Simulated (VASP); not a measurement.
# Cu in VASP: single point with PBE

Aim: the single point of Cu with PBE.

Everything below comes from runs of VASP 6.6.1. Logs are shortened: lines on timing, memory, paths and dates and some standing lists are left out, and cuts for length are marked.

## 1. The cell of the first run

The cell holds a sublattice, 1 atom: a = 3.922 Å, b = 3.922 Å, c = 8.595 Å, α = 90.00°, β = 90.00°, γ = 90.00°.

## 2. Single point, PBE, collinear spin

Input file INCAR:

```
PREC = Accurate
ENCUT = 520
EDIFF = 1E-6
ISMEAR = 0
SIGMA = 0.1
LREAL = F
LASPH = T
NELM = 200
ALGO = Normal
ISIF = 2
LWAVE = F
LCHARG = F
ISPIN = 2
MAGMOM = 1
LORBIT = 11
LMAXMIX = 4
GGA = PE
NBANDS = 16
GGA_COMPAT = F
```

Input file KPOINTS:

```
regular mesh
0
Gamma
  10 10 4
```

Input file POSCAR:

```
Cu
1.0
    3.9216000000      0.0000000000      0.0000000000
    0.0000000000      3.9216000000      0.0000000000
    0.0000000000      0.0000000000      8.5947000000
Cu
1
Direct
    0.0000000000      0.0000000000      0.0000000000
```

Potentials or basis: VASP PAW PBE potentials, release 64 (Cu).

Run with:

```
> cat potpaw_PBE.64/Cu/POTCAR > POTCAR
> mpirun -np 1 vasp_std > vasp.out
```

OUTCAR:

```text
PREC = Accurate
   ENCUT = 520
   EDIFF = 1E-6
   ISMEAR = 0
   LREAL = F
   LASPH = T
   NELM = 200
   ISIF = 2
   ISPIN = 2
   LORBIT = 11
   GGA = PE

 ion  position               nearest neighbor table
   1  0.000  0.000  0.000-

  LATTYP: Found a simple tetragonal cell.
 ALAT       =     3.9216000000
 C/A-ratio  =     2.1916309670

  Lattice vectors:

 A1 = (   3.9216000000,   0.0000000000,   0.0000000000)
 A2 = (   0.0000000000,   3.9216000000,   0.0000000000)
 A3 = (   0.0000000000,   0.0000000000,   8.5947000000)

Analysis of symmetry for initial positions (statically):
=====================================================================
 Subroutine PRICEL returns:
 Original cell was already a primitive cell.

 Routine SETGRP: Setting up the symmetry group for a
 simple tetragonal supercell.

 Subroutine GETGRP returns: Found 16 space group operations
 (whereof 16 operations were pure point group operations)
 out of a pool of 16 trial point group operations.

The static configuration has the point symmetry D_4h.

Analysis of symmetry for dynamics (positions and initial velocities):
=====================================================================
 Subroutine PRICEL returns:
 Original cell was already a primitive cell.

 Routine SETGRP: Setting up the symmetry group for a
 simple tetragonal supercell.

 Subroutine GETGRP returns: Found 16 space group operations
 (whereof 16 operations were pure point group operations)
 out of a pool of 16 trial point group operations.

The dynamic configuration has the point symmetry D_4h.

Analysis of structural, dynamic, and magnetic symmetry:
=====================================================================
 Subroutine PRICEL returns:
 Original cell was already a primitive cell.

 Routine SETGRP: Setting up the symmetry group for a
 simple tetragonal supercell.

 Subroutine GETGRP returns: Found 16 space group operations
 (whereof 16 operations were pure point group operations)
 out of a pool of 16 trial point group operations.

The overall configuration has the point symmetry D_4h.

 Subroutine INISYM returns: Found 16 space group operations
 (whereof 16 operations are pure point group operations),
 and found     1 'primitive' translations

----------------------------------------------------------------------------------------

                                     Primitive cell

  volume of cell :     132.1774

  direct lattice vectors                    reciprocal lattice vectors
[... 103 lines left out ...]
   IMIX   =      4    mixing-type and parameters
     AMIX     =   0.40;   BMIX     =  1.00
     AMIX_MAG =   1.60;   BMIX_MAG =  1.00
  volume/ion in A,a.u.               =     132.18       891.98
  Fermi-wavevector in a.u.,A,eV,Ry     =   0.714749  1.350679  6.950747  0.510866
  Thomas-Fermi vector in A             =   1.802729
   LORBIT       =     11    0 simple, 1 ext, 2 COOP (PROOUT), +10 PAW based schemes
   GGA     = PE    functional components
   LHFCALC =     F    Hartree Fock is set to
   AEXX    =    0.0000 exact exchange contribution
   IVDW    =     0    specifies the selected vdW correction
   LEPSILON=     F    determine dielectric tensor
   LRPA    =     F    only Hartree local field effects (RPA)
 spin polarized calculation
 Gauss-broadening in eV      SIGMA  =   0.10
  energy-cutoff  :      520.00
  volume of cell :      132.18
 maximum number of plane-waves:      3588
 NGX is ok and might be reduce to    30
   NGX = 15   NGY = 15   NGZ = 31

 number of electron      11.0000016 magnetization      -0.0017302

 number of electron      11.0000016 magnetization       0.0007239

 Free energy of the ion-electron system (eV)
  ---------------------------------------------------
  ext. energy  EPLUGINS =         0.00000000
  ---------------------------------------------------
  free energy    TOTEN  =        -0.73932939 eV

  energy without entropy =       -0.73287122  energy(sigma->0) =       -0.73610031

 E-fermi :  -3.5422     XC(G=0):  -3.2782

 val. band max:       -3.5641190205   @ k =   0.4000   0.0000   0.5000
 cond. band min:      -3.5053926193   @ k =   0.4000   0.1000   0.0000
 fundamental gap:      0.0587264013
 Fermi energy:        -3.5422155500

 spin component 1

 k-point     1 :       0.0000    0.0000    0.0000
  band No.  band energies     occupation
      1      -5.0237      1.00000
      2      -4.4745      1.00000
      3      -4.2698      1.00000
      4      -4.2509      1.00000
      5      -4.2474      1.00000
      6      -4.2474      1.00000
[... 435 lines left out ...]
      5      -4.2447      1.00000
      6      -4.2440      1.00000
[... 8 lines left out ...]
     15       8.5420      0.00000
     16       9.7616      0.00000

 [... further k-points ...]

 spin component 2

 k-point     1 :       0.0000    0.0000    0.0000
  band No.  band energies     occupation
      1      -5.0231      1.00000
      2      -4.4742      1.00000
      3      -4.2696      1.00000
      4      -4.2509      1.00000
      5      -4.2473      1.00000
      6      -4.2473      1.00000
[... 435 lines left out ...]
      5      -4.2445      1.00000
      6      -4.2438      1.00000
[... 8 lines left out ...]
     15       8.5448      0.00000
     16       9.7637      0.00000

 [... further k-points ...]

------------------------ aborting loop because EDIFF is reached ----------------------------------------

  FORCE on cell =-STRESS in cart. coord.  units (eV):
  Direction    XX          YY          ZZ          XY          YZ          ZX
  --------------------------------------------------------------------------------------
  -------------------------------------------------------------------------------------
  Total       -1.5182271     -1.5182271     -0.0166732      0.0000000      0.0000000      0.0000000
  in kB      -18.4030588    -18.4030588     -0.2021026      0.0000000      0.0000000      0.0000000
  external PRESSURE =     -12.3360734 kB  Pullay stress =       0.0000000 kB

 VOLUME and BASIS-vectors are now :
 -----------------------------------------------------------------------------
  energy-cutoff  :      520.00
  volume of cell :      132.18
      direct lattice vectors                 reciprocal lattice vectors
     3.921600000  0.000000000  0.000000000     0.254997960  0.000000000  0.000000000
     0.000000000  3.921600000  0.000000000     0.000000000  0.254997960  0.000000000
     0.000000000  0.000000000  8.594700000     0.000000000  0.000000000  0.116350774

 POSITION                                       TOTAL-FORCE (eV/Angst)
 -----------------------------------------------------------------------------------
      0.00000      0.00000      0.00000         0.000000      0.000000      0.000000
 -----------------------------------------------------------------------------------
    total drift:                               -0.000000      0.000000      0.000000

  FREE ENERGIE OF THE ION-ELECTRON SYSTEM (eV)
  ---------------------------------------------------
  free  energy   TOTEN  =        -0.7393293889 eV

  energy  without entropy=       -0.7328712233  energy(sigma->0) =       -0.73610031

 total charge

# of ion       s       p       d       tot
------------------------------------------
    1        0.320   0.008   9.391   9.719

 magnetization (x)

# of ion       s       p       d       tot
------------------------------------------
    1        0.000   0.000  -0.000   0.000
```

stdout:

```text
POSCAR found type information on POSCAR Cu
 POSCAR found :  1 types and       1 ions
 scaLAPACK will be used
 LDA part: xc-table for (Slater+PW92), standard interpolation
 POSCAR, INCAR and KPOINTS ok, starting setup
 FFT: planning ... GRIDC
 FFT: planning ... GRID_SOFT
 FFT: planning ... GRID
 WAVECAR not read
 entering main loop
```

Run time: 3.7 min. Hardware: 1 thread of Oxide Virtual Turin-like, shared host; peak memory 0.35 GiB.

What came out:

- Free energy: -0.7393 eV
- Pressure: -1.2 GPa
- Net moment: 0.00 μB per cell
- Valence electrons inside the program's atomic spheres: Cu 9.72

Stress tensor (GPa, compression positive):
```
-1.84  0.00  0.00
 0.00 -1.84  0.00
 0.00  0.00 -0.02
```
